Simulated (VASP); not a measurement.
# FePtRh (P4/nmm) in VASP: notebook

FePtRh is run at these levels: LDA; tasks: single point.

Everything below comes from runs of VASP 6.6.1. Logs are shortened: lines on timing, memory, paths and dates and some standing lists are left out, and cuts for length are marked.

## Step 1: The cell of the first run

Symmetry: P4/nmm, No. 129, tetragonal system. Conventional cell: a = 3.667 Å, b = 3.667 Å, c = 5.986 Å, α = 90.00°, β = 90.00°, γ = 90.00°. Pt (site symmetry -4m2) has 4 Fe at 2.55 Å and 4 Pt at 2.59 Å and 4 Rh at 2.73 Å within 3.4 Å. Within 2.9 Å of Rh (site symmetry 4mm) lie 5 Fe at 2.20 to 2.61 Å and 4 Pt at 2.73 Å. Within 2.9 Å of Fe (site symmetry 4mm) lie 5 Rh at 2.20 to 2.61 Å and 4 Pt at 2.55 Å.

## Step 2: Single point, LDA

The input, INCAR:

```
SYSTEM = FePtRh
PREC = Accurate
ENCUT = 520
EDIFF = 1E-6
ISMEAR = 0
SIGMA = 0.0112
LREAL = .False.
LASPH = .True.
NELM = 80
ALGO = Normal
ISIF = 2
LWAVE = .False.
LCHARG = .True.
LELF = .True.
LVHAR = .True.
NBANDS = 42
```

The input, KPOINTS:

```
regular mesh
0
Gamma
  5 5 3
  0 0 0
```

The input, POSCAR:

```
FePtRh
1.0
    3.6673928004      0.0000000000      0.0000000000
    0.0000000000      3.6673928004      0.0000000000
    0.0000000000      0.0000000000      5.9864334843
Pt Rh Fe
2 2 2
Direct
    0.0000000000      0.0000000000      0.0000000000
    0.5000000000      0.5000000000      0.0000000000
    0.0000000000      0.5000000000      0.6629590346
    0.5000000000      0.0000000000      0.3370409654
    0.0000000000      0.5000000000      0.2950106063
    0.5000000000      0.0000000000      0.7049893937
```

Potentials or basis: VASP PAW LDA potentials, release 64 (Pt, Rh_pv, Fe).

On the command line:

```console
$ cat potpaw_LDA.64/Pt/POTCAR potpaw_LDA.64/Rh_pv/POTCAR potpaw_LDA.64/Fe/POTCAR > POTCAR
$ mpirun -np 1 vasp_std > vasp.out
```

OUTCAR:

```text
SYSTEM = FePtRh
   PREC = Accurate
   ENCUT = 520
   EDIFF = 1E-6
   ISMEAR = 0
   LREAL = .False.
   LASPH = .True.
   NELM = 80
   ISIF = 2

 ion  position               nearest neighbor table
   1  0.000  0.000  0.000-   5 2.55   6 2.55   5 2.55   6 2.55   2 2.59   2 2.59   2 2.59   2 2.59
                             3 2.73   4 2.73   3 2.73   4 2.73
   2  0.500  0.500  0.000-   5 2.55   6 2.55   6 2.55   5 2.55   1 2.59   1 2.59   1 2.59   1 2.59
                             3 2.73   3 2.73   4 2.73   4 2.73
   3  0.000  0.500  0.663-   5 2.20   6 2.61   6 2.61   6 2.61   6 2.61   1 2.73   2 2.73   2 2.73
                             1 2.73   4 3.25   4 3.25   4 3.25   4 3.25
   4  0.500  0.000  0.337-   6 2.20   5 2.61   5 2.61   5 2.61   5 2.61   1 2.73   1 2.73   2 2.73
                             2 2.73   3 3.25   3 3.25   3 3.25   3 3.25
   5  0.000  0.500  0.295-   3 2.20   2 2.55   1 2.55   1 2.55   2 2.55   4 2.61   4 2.61   4 2.61
                             4 2.61
   6  0.500  0.000  0.705-   4 2.20   2 2.55   1 2.55   2 2.55   1 2.55   3 2.61   3 2.61   3 2.61
                             3 2.61

  LATTYP: Found a simple tetragonal cell.
 ALAT       =     3.6673928004
 C/A-ratio  =     1.6323404146

  Lattice vectors:

 A1 = (   3.6673928004,   0.0000000000,   0.0000000000)
 A2 = (   0.0000000000,   3.6673928004,   0.0000000000)
 A3 = (   0.0000000000,   0.0000000000,   5.9864334843)

Analysis of symmetry for initial positions (statically):
=====================================================================
 Subroutine PRICEL returns:
 Original cell was already a primitive cell.

 Routine SETGRP: Setting up the symmetry group for a
 simple tetragonal supercell.

 Subroutine GETGRP returns: Found 16 space group operations
 (whereof  8 operations were pure point group operations)
 out of a pool of 16 trial point group operations.

The static configuration has the point symmetry D_2d.
 The point group associated with its full space group is D_4h.

Analysis of symmetry for dynamics (positions and initial velocities):
=====================================================================
 Subroutine PRICEL returns:
 Original cell was already a primitive cell.

 Routine SETGRP: Setting up the symmetry group for a
 simple tetragonal supercell.

 Subroutine GETGRP returns: Found 16 space group operations
 (whereof  8 operations were pure point group operations)
 out of a pool of 16 trial point group operations.

The dynamic configuration has the point symmetry D_2d.
 The point group associated with its full space group is D_4h.

 Subroutine INISYM returns: Found 16 space group operations
 (whereof  8 operations are pure point group operations),
 and found     1 'primitive' translations

----------------------------------------------------------------------------------------

                                     Primitive cell

  volume of cell :      80.5162

  direct lattice vectors                    reciprocal lattice vectors
     3.667392800  0.000000000  0.000000000     0.272673273  0.000000000  0.000000000
     0.000000000  3.667392800  0.000000000     0.000000000  0.272673273  0.000000000
     0.000000000  0.000000000  5.986433484     0.000000000  0.000000000  0.167044368

  length of vectors
     3.667392800  3.667392800  5.986433484     0.272673273  0.272673273  0.167044368

  position of ions in fractional coordinates (direct lattice)
     0.000000000  0.000000000  0.000000000
     0.500000000  0.500000000  0.000000000
     0.000000000  0.500000000  0.662959035
     0.500000000  0.000000000  0.337040965
     0.000000000  0.500000000  0.295010606
     0.500000000  0.000000000  0.704989394

  ion indices of the primitive-cell ions
   primitive index   ion index
                 1           1
                 2           2
                 3           3
                 4           4
                 5           5
                 6           6

----------------------------------------------------------------------------------------

 KPOINTS: regular mesh

Automatic generation of k-mesh.
 Grid dimensions read from file:
 generate k-points for:    5    5    3

 Generating k-lattice:

  Cartesian coordinates                     Fractional coordinates (reciprocal lattice)
     0.054534655  0.000000000  0.000000000     0.200000000  0.000000000  0.000000000
     0.000000000  0.054534655  0.000000000     0.000000000  0.200000000  0.000000000
     0.000000000  0.000000000  0.055681456     0.000000000  0.000000000  0.333333333

  Length of vectors
     0.054534655  0.054534655  0.055681456

  Shift w.r.t. Gamma in fractional coordinates (k-lattice)
     0.000000000  0.000000000  0.000000000

 Subroutine IBZKPT returns following result:
 ===========================================

 Found     12 irreducible k-points:

 Following reciprocal coordinates:
            Coordinates               Weight
  0.000000  0.000000  0.000000      1.000000
  0.200000  0.000000  0.000000      4.000000
  0.400000  0.000000  0.000000      4.000000
  0.200000  0.200000  0.000000      4.000000
  0.400000  0.200000  0.000000      8.000000
  0.400000  0.400000  0.000000      4.000000
  0.000000  0.000000  0.333333      2.000000
  0.200000  0.000000  0.333333      8.000000
  0.400000  0.000000  0.333333      8.000000
  0.200000  0.200000  0.333333      8.000000
  0.400000  0.200000  0.333333     16.000000
  0.400000  0.400000  0.333333      8.000000
   k-points           NKPTS =     12   k-points in BZ     NKDIM =     12   number of bands    NBANDS=     42
   number of dos      NEDOS =    301   number of ions     NIONS =      6
   total plane-waves  NPLWV =  37632
   dimension x,y,z NGX =    28 NGY =   28 NGZ =   48
   dimension x,y,z NGXF=    56 NGYF=   56 NGZF=   96
   ions per type =               2   2   2
   NGX,Y,Z   is equivalent  to a cutoff of  12.69, 12.69, 13.33 a.u.
   NGXF,Y,Z  is equivalent  to a cutoff of  25.39, 25.39, 26.66 a.u.
 SYSTEM =  FePtRh
   PREC   = accura    normal or accurate (medium, high low for compatibility)
   ISTART =      0    job   : 0-new  1-cont  2-samecut
   ICHARG =      2    charge: 1-file 2-atom 10-const
   ISPIN  =      1    spin polarized calculation?
   LNONCOLLINEAR =      F non collinear calculations
   LSORBIT =      F    spin-orbit coupling
   LASPH  =      T    aspherical Exc in radial PAW
   ENCUT  =  520.0 eV  38.22 Ry    6.18 a.u.   6.82  6.82 11.13*2*pi/ulx,y,z
   NELM   =     80;   NELMIN=  2; NELMDL= -5     # of ELM steps
   EDIFF  = 0.1E-05   stopping-criterion for ELM
   LREAL  =      F    real-space projection
   EDIFFG = 0.1E-04   stopping-criterion for IOM
   NSW    =      0    number of steps for IOM
   IBRION =     -1    ionic relax: 0-MD 1-quasi-New 2-CG
   NFREE  =      0    steps in history (QN), initial steepest desc. (CG)
   ISIF   =      2    stress and relaxation
   ISYM   =      2    0-nonsym 1-usesym 2-fastsym
   POTIM  = 0.5000    time-step for ionic-motion
   TEBEG  =    0.0;   TEEND  =   0.0 temperature during run
   PSTRESS=    0.0 pullay stress
   NELECT =      66.0000    total number of electrons
   NUPDOWN=      -1.0000    fix difference up-down
   EMIN   =  10.00;   EMAX   =-10.00  energy-range for DOS
   EFERMI =   0.00;   METHOD = LEGACY
   ISMEAR =     0;   SIGMA  =   0.01  broadening in eV -4-tet -1-fermi 0-gaus
   EFERMI_NEDOS =   21; number of points for ismear=-14 and -15
   IALGO  =     38    algorithm
   IMIX   =      4    mixing-type and parameters
     AMIX     =   0.40;   BMIX     =  1.00
     AMIX_MAG =   1.60;   BMIX_MAG =  1.00
  volume/ion in A,a.u.               =      13.42        90.56
  Fermi-wavevector in a.u.,A,eV,Ry     =   1.532128  2.895303 31.938549  2.347417
  Thomas-Fermi vector in A             =   2.639377
   LORBIT       =      0    0 simple, 1 ext, 2 COOP (PROOUT), +10 PAW based schemes
   GGA     = CA    functional components
   LHFCALC =     F    Hartree Fock is set to
   AEXX    =    0.0000 exact exchange contribution
   IVDW    =     0    specifies the selected vdW correction
   LEPSILON=     F    determine dielectric tensor
   LRPA    =     F    only Hartree local field effects (RPA)
 non-spin polarized calculation
 Gauss-broadening in eV      SIGMA  =   0.01
  energy-cutoff  :      520.00
  volume of cell :       80.52
 maximum number of plane-waves:      2182
 NGX is ok and might be reduce to    28
   NGX = 13   NGY = 13   NGZ = 23

 number of electron      65.9999998 magnetization

 Free energy of the ion-electron system (eV)
  ---------------------------------------------------
  ext. energy  EPLUGINS =         0.00000000
  ---------------------------------------------------
  free energy    TOTEN  =       -48.93493202 eV

  energy without entropy =      -48.93437443  energy(sigma->0) =      -48.93465322

 E-fermi :  10.0545     XC(G=0): -13.7549

 val. band max:       10.0516940617   @ k =   0.2000   0.0000   0.0000
 cond. band min:      10.0782942168   @ k =   0.4000   0.2000   0.3333
 fundamental gap:      0.0266001551
 Fermi energy:        10.0545169889

 k-point     1 :       0.0000    0.0000    0.0000
  band No.  band energies     occupation
      1     -36.6209      2.00000
      2     -36.5887      2.00000
      3     -36.2306      2.00000
      4     -36.2306      2.00000
      5     -36.2044      2.00000
      6     -36.2044      2.00000
[... 34 lines left out ...]
     41      12.9962      0.00000
     42      19.8617      0.00000

 k-point     2 :       0.2000    0.0000    0.0000
  band No.  band energies     occupation
      1     -36.6178      2.00000
      2     -36.5919      2.00000
      3     -36.2321      2.00000
      4     -36.2284      2.00000
      5     -36.2110      2.00000
      6     -36.2071      2.00000
[... 34 lines left out ...]
     41      15.1267      0.00000
     42      16.7466      0.00000

 k-point     3 :       0.4000    0.0000    0.0000
  band No.  band energies     occupation
      1     -36.6098      2.00000
      2     -36.5999      2.00000
      3     -36.2321      2.00000
      4     -36.2241      2.00000
      5     -36.2223      2.00000
      6     -36.2141      2.00000
[... 357 lines left out ...]
      4     -36.2316      2.00000
      5     -36.2181      2.00000
      6     -36.2107      2.00000
[... 34 lines left out ...]
     41      15.6230      0.00000
     42      16.1289      0.00000

 k-point    12 :       0.4000    0.4000    0.3333
  band No.  band energies     occupation
      1     -36.6050      2.00000
      2     -36.6022      2.00000
      3     -36.2434      2.00000
      4     -36.2413      2.00000
      5     -36.2127      2.00000
      6     -36.2097      2.00000
[... 34 lines left out ...]
     41      14.0280      0.00000
     42      14.7677      0.00000

------------------------ aborting loop because EDIFF is reached ----------------------------------------

  FORCE on cell =-STRESS in cart. coord.  units (eV):
  Direction    XX          YY          ZZ          XY          YZ          ZX
  --------------------------------------------------------------------------------------
  -------------------------------------------------------------------------------------
  Total        0.2173243      0.2173243      0.4568584      0.0000000      0.0000000     -0.0000000
  in kB        4.3244991      4.3244991      9.0909479      0.0000000      0.0000000     -0.0000000
  external PRESSURE =       5.9133154 kB  Pullay stress =       0.0000000 kB

 VOLUME and BASIS-vectors are now :
 -----------------------------------------------------------------------------
  energy-cutoff  :      520.00
  volume of cell :       80.52
      direct lattice vectors                 reciprocal lattice vectors
     3.667392800  0.000000000  0.000000000     0.272673273  0.000000000  0.000000000
     0.000000000  3.667392800  0.000000000     0.000000000  0.272673273  0.000000000
     0.000000000  0.000000000  5.986433484     0.000000000  0.000000000  0.167044368

 POSITION                                       TOTAL-FORCE (eV/Angst)
 -----------------------------------------------------------------------------------
      0.00000      0.00000      0.00000        -0.000000     -0.000000      0.000000
      1.83370      1.83370      0.00000         0.000000      0.000000      0.000000
      0.00000      1.83370      3.96876        -0.000000     -0.000000      0.076160
      1.83370      0.00000      2.01767         0.000000     -0.000000     -0.076160
      0.00000      1.83370      1.76606        -0.000000     -0.000000     -0.049267
      1.83370      0.00000      4.22037         0.000000     -0.000000      0.049267
 -----------------------------------------------------------------------------------
    total drift:                                0.000000      0.000000      0.000000

  FREE ENERGIE OF THE ION-ELECTRON SYSTEM (eV)
  ---------------------------------------------------
  free  energy   TOTEN  =       -48.9349320197 eV

  energy  without entropy=      -48.9343744278  energy(sigma->0) =      -48.93465322
```

Run time: 88 s. Hardware: 1 thread of Intel Xeon 8259CL, shared host; peak memory 0.18 GiB.

What came out:

* Free energy: -48.9349 eV
* Pressure: 0.6 GPa
* Largest force: 0.076 eV/Å
* Band gap on the k mesh: zero (bands 33 and 34 overlap by 0.88 eV)

Forces on the atoms (eV/Å):
```
Pt   0.000  0.000  0.000
Pt   0.000  0.000  0.000
Rh   0.000  0.000  0.076
Rh   0.000  0.000 -0.076
Fe   0.000  0.000 -0.049
Fe   0.000  0.000  0.049
```

Caveat: spin-orbit coupling is left out, which moves the levels of the heavy elements; the run has no spin polarisation.

## Step 3: Single point, LDA

The input, INCAR:

```
SYSTEM = FePtRh
ALGO     = Normal         ! electronic algorithm
EDIFF    = 1E-7           ! SCF threshold, eV
ENCUT    = 520            ! plane-wave cutoff, eV
ISIF     = 2              ! what is computed and relaxed
ISMEAR   = 0              ! smearing method
LASPH    = .TRUE.         ! aspherical terms in the spheres
LCHARG   = .FALSE.        ! write CHGCAR
LREAL    = .FALSE.        ! projectors in reciprocal space
LWAVE    = .FALSE.        ! write WAVECAR
NBANDS   = 42             ! bands
NELM     = 80             ! most SCF steps
PREC     = Accurate       ! precision mode
SIGMA    = 0.0112         ! smearing width, eV
```

The input, KPOINTS:

```
Automatic mesh
0
Gamma
  5 5 3
  0.5 0.5 0.5
```

The input, POSCAR:

```
FePtRh
1.0
    3.6630762155      0.0000000000      0.0000000000
    0.0000000000      3.6630762155      0.0000000000
    0.0000000000      0.0000000000      5.9989231359
Pt Rh Fe
2 2 2
Direct
    0.0000000000      0.0000000000      0.0000000000
    0.5000000000      0.5000000000      0.0000000000
    0.0000000000      0.5000000000      0.6647419161
    0.5000000000      0.0000000000      0.3352580839
    0.0000000000      0.5000000000      0.2956032912
    0.5000000000      0.0000000000      0.7043967088
```

Potentials or basis: VASP PAW LDA potentials, release 64 (Pt, Rh_pv, Fe).

On the command line:

```console
$ cat potpaw_LDA.64/Pt/POTCAR potpaw_LDA.64/Rh_pv/POTCAR potpaw_LDA.64/Fe/POTCAR > POTCAR
$ mpirun -np 1 vasp_std > vasp.out
```

It took 92 s on 1 thread of Intel Xeon 8259CL, shared host; peak memory 0.18 GiB.

It converged, with:

```
Free energy            : -48.8820 eV
Pressure               : 0.6 GPa
Largest force          : 0.050 eV/Å
Band gap on the k mesh : zero (bands 33 and 34 overlap by 0.49 eV)
```

Forces in eV/Å, atoms in the order of the input:
```
Pt   0.000  0.000  0.000
Pt   0.000  0.000  0.000
Rh   0.000  0.000  0.050
Rh   0.000  0.000 -0.050
Fe   0.000  0.000 -0.029
Fe   0.000  0.000  0.029
```

Stress tensor (GPa, compression positive):
```
0.45 0.00 0.00
0.00 0.45 0.00
0.00 0.00 0.93
```

Levels at points of the mesh, in eV from the Fermi level:
```tsv
k point	band 30	band 31	band 32	band 33	band 34	band 35	band 36	band 37
(0.50, 0.50, 0.50)	-0.99	-0.43	-0.43	-0.05	-0.05	0.21	0.21	0.61
```

Caveat: spin-orbit coupling is left out, which moves the levels of the heavy elements; the run has no spin polarisation.
